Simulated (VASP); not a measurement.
# Al3GaSb4 (I-42m) in VASP: relaxation of shape and atoms at fixed volume with PBE

Aim: the relaxation of shape and atoms at fixed volume of Al3GaSb4 with PBE.

Everything below comes from runs of VASP 6.6.1. Logs are shortened: lines on timing, memory, paths and dates and some standing lists are left out, and cuts for length are marked.

## (1) The cell of the first run

Symmetry: I-42m, No. 121, tetragonal system. The conventional cell has a = 6.345 Å, b = 6.345 Å, c = 12.689 Å, α = 90.00°, β = 90.00°, γ = 90.00°. Al (site symmetry -42m) has 4 Sb at 2.75 Å within 3.6 Å. Al (site symmetry -4) has 4 Sb at 2.75 Å within 3.6 Å. Within 3.6 Å of Ga (site symmetry -42m) lie 4 Sb at 2.75 Å. Sb (site symmetry m) has 1 Ga at 2.75 Å and 3 Al at 2.75 Å within 3.6 Å.

## (2) Relaxation of shape and atoms at fixed volume, PBE (31.92 Å³/atom)

Input file INCAR:

```
SYSTEM = Al3GaSb4
PREC = Accurate
ENCUT = 600
EDIFF = 1E-7
ISMEAR = 0
SIGMA = 0.02
LREAL = .False.
LASPH = .True.
NELM = 80
ALGO = Normal
ISIF = 4
LWAVE = .False.
LCHARG = .False.
GGA = PE
IBRION = 2
NSW = 50
EDIFFG = -0.01
```

Input file KPOINTS:

```
regular mesh
0
Gamma
  6 6 6
  0 0 0
```

Input file POSCAR:

```
Al3GaSb4
1.0
   -3.1722634604      3.1722634604      6.3445656661
    3.1722634604     -3.1722634604      6.3445656661
    3.1722634604      3.1722634604     -6.3445656661
Al Ga Sb
3 1 4
Direct
    0.5000000000      0.5000000000      0.0000000000
    0.2500000000      0.7500000000      0.5000000000
    0.7500000000      0.2500000000      0.5000000000
    0.0000000000      0.0000000000      0.0000000000
    0.6252060000      0.6252060000      0.5004640000
    0.1247420000      0.1247420000      0.4995360000
    0.8752580000      0.3747940000      0.0000000000
    0.3747940000      0.8752580000      0.0000000000
```

Potentials or basis: VASP PAW PBE potentials, release 64 (Al, Ga_d, Sb).

On the command line:

```bash
> cat potpaw_PBE.64/Al/POTCAR potpaw_PBE.64/Ga_d/POTCAR potpaw_PBE.64/Sb/POTCAR > POTCAR
> mpirun -np 1 vasp_std > vasp.out
```

OUTCAR:

```text
SYSTEM = Al3GaSb4
   PREC = Accurate
   ENCUT = 600
   EDIFF = 1E-7
   ISMEAR = 0
   LREAL = .False.
   LASPH = .True.
   NELM = 80
   ISIF = 4
   GGA = PE
   IBRION = 2
   NSW = 50
   EDIFFG = -0.01

 ion  position               nearest neighbor table
   1  0.500  0.500  0.000-   7 2.75   8 2.75   6 2.75   5 2.75
   2  0.250  0.750  0.500-   5 2.75   6 2.75   8 2.75   7 2.75
   3  0.750  0.250  0.500-   5 2.75   6 2.75   7 2.75   8 2.75
   4  0.000  0.000  0.000-   5 2.75   6 2.75   7 2.75   8 2.75
   5  0.625  0.625  0.500-   4 2.75   3 2.75   2 2.75   1 2.75
   6  0.125  0.125  0.500-   4 2.75   3 2.75   2 2.75   1 2.75
   7  0.875  0.375  0.000-   4 2.75   3 2.75   2 2.75   1 2.75
   8  0.375  0.875  0.000-   4 2.75   2 2.75   3 2.75   1 2.75

  LATTYP: Found a body centered tetragonal cell.
 ALAT       =     6.3445269208
 C/A-ratio  =     2.0000122138

  Lattice vectors:

 A1 = (  -3.1722634604,   3.1722634604,   6.3445656661)
 A2 = (   3.1722634604,  -3.1722634604,   6.3445656661)
 A3 = (   3.1722634604,   3.1722634604,  -6.3445656661)

Analysis of symmetry for initial positions (statically):
=====================================================================
 Subroutine PRICEL returns:
 Original cell was already a primitive cell.

 Routine SETGRP: Setting up the symmetry group for a
 body centered tetragonal supercell.

 Subroutine GETGRP returns: Found  8 space group operations
 (whereof  8 operations were pure point group operations)
 out of a pool of 16 trial point group operations.

The static configuration has the point symmetry D_2d.

Analysis of symmetry for dynamics (positions and initial velocities):
=====================================================================
 Subroutine PRICEL returns:
 Original cell was already a primitive cell.

 Routine SETGRP: Setting up the symmetry group for a
 body centered tetragonal supercell.

 Subroutine GETGRP returns: Found  8 space group operations
[... 179 lines left out ...]
  energy-cutoff  :      600.00
  volume of cell :      255.39
      direct lattice vectors                 reciprocal lattice vectors
    -3.172263460  3.172263460  6.344565666     0.000000000  0.157616165  0.078807601
     3.172263460 -3.172263460  6.344565666     0.157616165  0.000000000  0.078807601
     3.172263460  3.172263460 -6.344565666     0.157616165  0.157616165  0.000000000

 POSITION                                       TOTAL-FORCE (eV/Angst)
 -----------------------------------------------------------------------------------
      0.00000      0.00000      6.34457        -0.000000     -0.000000     -0.000000
      3.17226      0.00000      3.17228        -0.000000     -0.000000     -0.000000
      0.00000      3.17226      3.17228        -0.000000     -0.000000     -0.000000
      0.00000      0.00000      0.00000        -0.000000     -0.000000     -0.000000
      1.58760      1.58760      4.75809        -0.007627     -0.007627     -0.007015
      1.58466      1.58466     -1.58647         0.007627      0.007627     -0.007015
     -1.58760      1.58760      7.93104         0.007627     -0.007627      0.007015
      1.58760     -1.58760      7.93104        -0.007627      0.007627      0.007015
 -----------------------------------------------------------------------------------
    total drift:                               -0.000002     -0.000002      0.000000

  FREE ENERGIE OF THE ION-ELECTRON SYSTEM (eV)
  ---------------------------------------------------
  free  energy   TOTEN  =       -31.8941059551 eV

  energy  without entropy=      -31.8941059551  energy(sigma->0) =      -31.89410596

--------------------------------------- Ionic step        2  -------------------------------------------

 number of electron      42.0000002 magnetization

 Free energy of the ion-electron system (eV)
  ---------------------------------------------------
  ext. energy  EPLUGINS =         0.00000000
  ---------------------------------------------------
  free energy    TOTEN  =       -31.89413262 eV

  energy without entropy =      -31.89413262  energy(sigma->0) =      -31.89413262

 E-fermi :   3.9548     XC(G=0):  -8.3544

 val. band max:        3.8734739903   @ k =   0.0000   0.0000   0.0000
 cond. band min:       4.3093994337   @ k =   0.0000   0.0000   0.0000
 fundamental gap:      0.4359254434
 Fermi energy:         3.9547509961

 k-point     1 :       0.0000    0.0000    0.0000
  band No.  band energies     occupation
      1     -10.7989      2.00000
      2     -10.7989      2.00000
      3     -10.7988      2.00000
      4     -10.7663      2.00000
      5     -10.7661      2.00000
      6      -6.4658      2.00000
[... 685 lines left out ...]
     25       6.0607      0.00000
     26       6.2054      0.00000

 [... further k-points ...]

------------------------ aborting loop because EDIFF is reached ----------------------------------------

  FORCE on cell =-STRESS in cart. coord.  units (eV):
  Direction    XX          YY          ZZ          XY          YZ          ZX
  --------------------------------------------------------------------------------------
  -------------------------------------------------------------------------------------
  Total       -3.7453541     -3.7453541     -3.7447231      0.0000000     -0.0000000      0.0000000
  in kB      -23.4964947    -23.4964947    -23.4925360      0.0000000     -0.0000000      0.0000000
  external PRESSURE =     -23.4951751 kB  Pullay stress =       0.0000000 kB

 VOLUME and BASIS-vectors are now :
 -----------------------------------------------------------------------------
  energy-cutoff  :      600.00
  volume of cell :      255.39
      direct lattice vectors                 reciprocal lattice vectors
    -3.172259078  3.172259078  6.344583195     0.000000000  0.157616382  0.078807383
     3.172259078 -3.172259078  6.344583195     0.157616382  0.000000000  0.078807383
     3.172259078  3.172259078 -6.344583195     0.157616382  0.157616382  0.000000000

 POSITION                                       TOTAL-FORCE (eV/Angst)
 -----------------------------------------------------------------------------------
      3.17226      3.17226      0.00000        -0.000000      0.000000     -0.000000
      3.17226      0.00000      3.17229        -0.000000      0.000000     -0.000000
      0.00000      3.17226      3.17229        -0.000000      0.000000     -0.000000
      3.17226      3.17226      6.34458        -0.000000      0.000000     -0.000000
      1.58723      1.58723      4.75777        -0.005275     -0.005275     -0.004230
      1.58503      1.58503     -1.58681         0.005275      0.005275     -0.004230
     -1.58723      1.58723      7.93140         0.005275     -0.005275      0.004230
      1.58723     -1.58723      7.93140        -0.005275      0.005275      0.004230
 -----------------------------------------------------------------------------------
    total drift:                               -0.000002     -0.000002      0.000000

  FREE ENERGIE OF THE ION-ELECTRON SYSTEM (eV)
  ---------------------------------------------------
  free  energy   TOTEN  =       -31.8941326228 eV

  energy  without entropy=      -31.8941326228  energy(sigma->0) =      -31.89413262

 reached required accuracy - stopping structural energy minimisation
```

Run time: 6 min. Hardware: 1 thread of Intel Xeon Platinum 8488C (Sapphire Rapids), shared host; peak memory 0.77 GiB.

Results:

```
Free energy                  : -31.8941 eV
Energy gained by relaxing    : 0.0 meV/atom
Ionic steps                  : 2
Pressure after relaxing      : -2.3 GPa
Largest force after relaxing : 0.009 eV/Å
Band gap on the k mesh       : 0.44 eV
```

Forces on the atoms (eV/Å):
```
Al   0.000  0.000  0.000
Al   0.000  0.000  0.000
Al   0.000  0.000  0.000
Ga   0.000  0.000  0.000
Sb  -0.005 -0.005 -0.004
Sb   0.005  0.005 -0.004
Sb   0.005 -0.005  0.004
Sb  -0.005  0.005  0.004
```

Final structure:
```cif
data_structure
_symmetry_space_group_name_H-M 'P 1'
_symmetry_Int_Tables_number 1
_cell_length_a 7.7705
_cell_length_b 7.7705
_cell_length_c 7.7705
_cell_angle_alpha 131.811
_cell_angle_beta 131.811
_cell_angle_gamma 70.528
_cell_volume 255.39
loop_
_atom_site_label
_atom_site_type_symbol
_atom_site_fract_x
_atom_site_fract_y
_atom_site_fract_z
_atom_site_occupancy
Al1 Al 0.50000 0.50000 0.00000 1
Al2 Al 0.25000 0.75000 0.50000 1
Al3 Al 0.75000 0.25000 0.50000 1
Ga1 Ga 0.00000 0.00000 0.00000 1
Sb1 Sb 0.62512 0.62512 0.50035 1
Sb2 Sb 0.12477 0.12477 0.49965 1
Sb3 Sb 0.87523 0.37488 0.00000 1
Sb4 Sb 0.37488 0.87523 0.00000 1
```

Levels at points of the mesh, in eV from the valence-band top:
| k point | band 19 | band 20 | band 21 | band 22 | band 23 | band 24 |
| --- | --- | --- | --- | --- | --- | --- |
| (0.00, 0.00, 0.00) | 0.00 | 0.00 | 0.00 | 0.44 | 1.38 | 1.40 |
| (0.50, 0.00, 0.00) | -1.73 | -1.01 | -0.95 | 2.16 | 2.58 | 2.78 |
| (0.50, 0.50, 0.00) | -0.85 | -0.84 | -0.83 | 0.61 | 1.05 | 2.24 |
| (0.50, 0.50, 0.50) | -1.31 | -1.25 | -1.25 | 1.05 | 1.40 | 1.40 |

Caveat: semilocal functionals underestimate gaps, and a narrow one can read as zero; spin-orbit coupling is left out, which moves the levels of the heavy elements. A k mesh can miss the band edges.
